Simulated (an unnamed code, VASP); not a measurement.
## Two plane-wave programs on MgO

Contents of INCAR:

```
PREC = Accurate
ENCUT = 520
EDIFF = 1E-6
ISMEAR = 0
SIGMA = 0.02
LREAL = False
LASPH = True
NELM = 120
ALGO = Normal
ISIF = 2
LWAVE = False
LCHARG = False
LDIPOL = True
IDIPOL = 3
DIPOL = 0.5 0.5 0.500
GGA = CA
NBANDS = 11
GGA_COMPAT = False
NELMDL = -8
```

KPOINTS

```
regular mesh
0
Gamma
  9 9 1
```

File POSCAR:

```
MgO
1.0
    3.3750000000      0.0000000000      0.0000000000
   -1.6875000000      2.9228357378      0.0000000000
    0.0000000000      0.0000000000     28.0000000000
Mg O
1 1
Direct
    0.3333333333      0.6666666667      0.5000000000
    0.6666666667      0.3333333333      0.5000000000
```

Input for the unnamed code:

```yaml
crystal:
  lattice:
    - [3.375, 0.0, 0.0]
    - [-1.6875, 2.9228357378, 0.0]
    - [0.0, 0.0, 28.0]
  atoms:
    - { symbol: Mg, position: [0.3333333333, 0.6666666667, 0.5] }
    - { symbol: O, position: [0.6666666667, 0.3333333333, 0.5] }
  periodic: [true, true, false]
basis:
  ecutwfc: 420
kpoints:
  mp_grid: { grid: [9, 9, 1] }
hamiltonian:
  xc: lda
scf:
  occupations: { method: gaussian, width: 0.02 }
output:
  forces: true
  stress: true
  eigenvalues: true
```

Alike in both runs: task single point; functional LDA; k mesh 9 × 9 × 1; occupations gaussian, width 0.02 eV; no spin polarisation.

|  | VASP | unnamed code |
| --- | --- | --- |
| version | VASP 6.6.1 | unnamed code |
| potentials or method | VASP PAW LDA potentials, release 64 (Mg, O), cutoff 520 eV | scalar-relativistic, plane waves, PAW |
| valence electrons in the cell | 8 | 16 |

|  | VASP | unnamed code | unnamed code less VASP |
| --- | --- | --- | --- |
| gap on the k mesh at the Fermi level (eV) | 3.18 | 3.19 | +0.003 |
| least direct gap on the mesh (eV) | 3.59 | 3.58 | -0.002 |

LDA's correlation is that of Perdew and Zunger in VASP and of Perdew and Wang (1992) in the unnamed code. VASP's potentials hold 8 valence electrons a cell and the unnamed code's 16, so a difference there can come from the potentials and not from the codes.

Cost of the runs:

- unnamed code: 0.69 s of wall time on 4 threads of an Intel Xeon 6975P-C (Granite Rapids), started by `dft run input.yaml --threads 4 --pin off --max-ram 12288MiB --backend cpu --events-out ev --progress --plain --runs-dir out`.

Each time is that of a single run on a host shared with other jobs, which can slow it. A time includes anything else that the run computed. The unnamed code was a development build.
